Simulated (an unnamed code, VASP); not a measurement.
# One calculation of As, two programs

File INCAR:

```
SYSTEM = As
PREC = Accurate ; ENCUT = 500
EDIFF = 1E-6 ; ISMEAR = 1
SIGMA = 1.0 ; LREAL = .FALSE.
LASPH = .TRUE. ; NELM = 120
ALGO = Normal ; ISIF = 2
LWAVE = .FALSE. ; LCHARG = .FALSE.
NBANDS = 12 ; GGA_COMPAT = .FALSE.
```

Contents of KPOINTS:

```
Automatic mesh
0
G
  10 10 10
  0 0 0
```

File POSCAR:

```
As
1.0
    1.8799878575      1.0854114956      3.3276505507
   -1.8799878575      1.0854114956      3.3276505507
    0.0000000000     -2.1708229912      3.3276505507
As
2
Direct
    0.7695128170      0.7695128170      0.7695128170
    0.2304871830      0.2304871830      0.2304871830
```

Input for the unnamed code:

```yaml
crystal:
  lattice:
    - [1.8799878575, 1.0854114956, 3.3276505507]
    - [-1.8799878575, 1.0854114956, 3.3276505507]
    - [0.0, -2.1708229912, 3.3276505507]
  atoms:
    - { symbol: As, position: [0.769512817, 0.769512817, 0.769512817] }
    - { symbol: As, position: [0.230487183, 0.230487183, 0.230487183] }
hamiltonian:
  xc: lda
  pseudopotentials:
    kind: paw
    paw:
      As: "pseudopotentials/As.paw"
basis:
  ecutwfc: 420
  fft_grid_basis: typed
kpoints:
  mp_grid: { grid: [10, 10, 10], shift: [0, 0, 0] }
magnetization:
  spin_polarized: false
scf:
  occupations: { method: cold, width: 1.0 }
  lower_state_search: "off"
output:
  stress: true
```

Alike in both runs: task single point; functional LDA; k mesh 10 × 10 × 10; no spin polarisation.

```csv
,VASP,unnamed code
version,VASP 6.6.1,unnamed code
potentials or method,"VASP PAW LDA potentials, release 64 (As), cutoff 500 eV","plane waves (420 eV) with PAW, scalar-relativistic"
occupations,"methfessel-paxton of order 1, width 1 eV","cold, width 1 eV"
valence electrons in the cell,10,30
```

The unnamed code gave:

* pressure (GPa): -0.6
* traceless stress, the component that is largest in VASP (GPa): 1.28

What did VASP give for the same quantities?

Pressure (GPa): 0.2; traceless stress, the component that is largest in VASP (GPa): 0.25.

LDA's correlation is that of Perdew and Zunger in VASP and of Perdew and Wang (1992) in the unnamed code. VASP's potentials hold 10 valence electrons a cell and the unnamed code's 30, so a difference there can come from the potentials and not from the codes.

Cost of the runs:

- unnamed code: 2.4 s of wall time on 2 threads of an Arm Neoverse V1, started by `dft run input.yaml --threads 2 --pin off --max-ram 5120MiB --backend cpu --events-out ev --progress --plain --runs-dir out`.

Each run was timed once on a shared host, so it is rough. A time includes anything else that the run computed. The unnamed code was a development build.
